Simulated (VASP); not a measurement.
Input of a VASP 6.6.1 run:

The input POSCAR:

```
Co
1.0
    2.5070990100      0.0000000000      0.0000000000
   -1.2535495000      2.1712114300      0.0000000000
    0.0000000000      0.0000000000      4.0686000000
Co
2
Direct
    0.3333333300      0.6666666700      0.2500000000
    0.6666666700      0.3333333300      0.7500000000
```

File INCAR.step1:

```
SYSTEM = Co
ALGO     = Normal         ! electronic algorithm
EDIFF    = 1E-4           ! SCF threshold, eV
ENCUT    = 520            ! plane-wave cutoff, eV
GGA      = PE             ! functional
ISMEAR   = -1             ! smearing method
ISPIN    = 2              ! spin polarisation
LASPH    = .TRUE.         ! aspherical terms in the spheres
LCHARG   = .FALSE.        ! write CHGCAR
LMAXMIX  = 4              ! l up to which the mixer works
LREAL    = .FALSE.        ! projectors in reciprocal space
LWAVE    = .TRUE.         ! write WAVECAR
MAGMOM   = 0.39 0.39      ! initial moments
NBANDS   = 20             ! bands
NELM     = 150            ! most SCF steps
NUPDOWN  = 0.78           ! fixed moment
PREC     = Accurate       ! precision mode
SIGMA    = 0.1            ! smearing width, eV
```

INCAR.step2

```
SYSTEM = Co
ALGO     = Normal         ! electronic algorithm
EDIFF    = 1E-6           ! SCF threshold, eV
ENCUT    = 520            ! plane-wave cutoff, eV
ISIF     = 2              ! what is computed and relaxed
ISMEAR   = -1             ! smearing method
ISPIN    = 2              ! spin polarisation
ISTART   = 1            
LASPH    = .TRUE.         ! aspherical terms in the spheres
LCHARG   = .FALSE.        ! write CHGCAR
LMAXMIX  = 4              ! l up to which the mixer works
LMIXTAU  = .TRUE.       
LORBIT   = 11             ! projections on sites
LREAL    = .FALSE.        ! projectors in reciprocal space
LWAVE    = .FALSE.        ! write WAVECAR
MAGMOM   = 0.39 0.39      ! initial moments
METAGGA  = R2SCAN         ! meta-GGA
NBANDS   = 20             ! bands
NELM     = 150            ! most SCF steps
NUPDOWN  = 0.78           ! fixed moment
PREC     = Accurate       ! precision mode
SIGMA    = 0.1            ! smearing width, eV
```

File KPOINTS:

```
k-points
0
G
  13 13 7
  0 0 0
```

Potentials or basis: VASP PAW PBE potentials, release 64 (Co).

The run is started by

```console
$ cat potpaw_PBE.64/Co/POTCAR > POTCAR
$ cp INCAR.step1 INCAR
$ mpirun -np 1 vasp_std > vasp.out
$ cp INCAR.step2 INCAR
$ mpirun -np 1 vasp_std > vasp.out
```

**Question.** Estimate the pressure.

**Answer.** -21.5 GPa.

Stress tensor (GPa, compression positive):
```
-21.64   0.00   0.00
  0.00 -21.64   0.00
  0.00   0.00 -21.18
```

Caveat: the cell stands under tension; the PAW data sets were made with another functional, which shifts forces and pressure a little; the total moment is fixed, so each spin has its own Fermi level and the state may be an excited one.

The r2SCAN single point behind this (2 atoms in its input) took 4.2 min of wall time on one MPI rank of AMD EPYC 7R13 (Zen 3). The host was shared, so the time is rough.
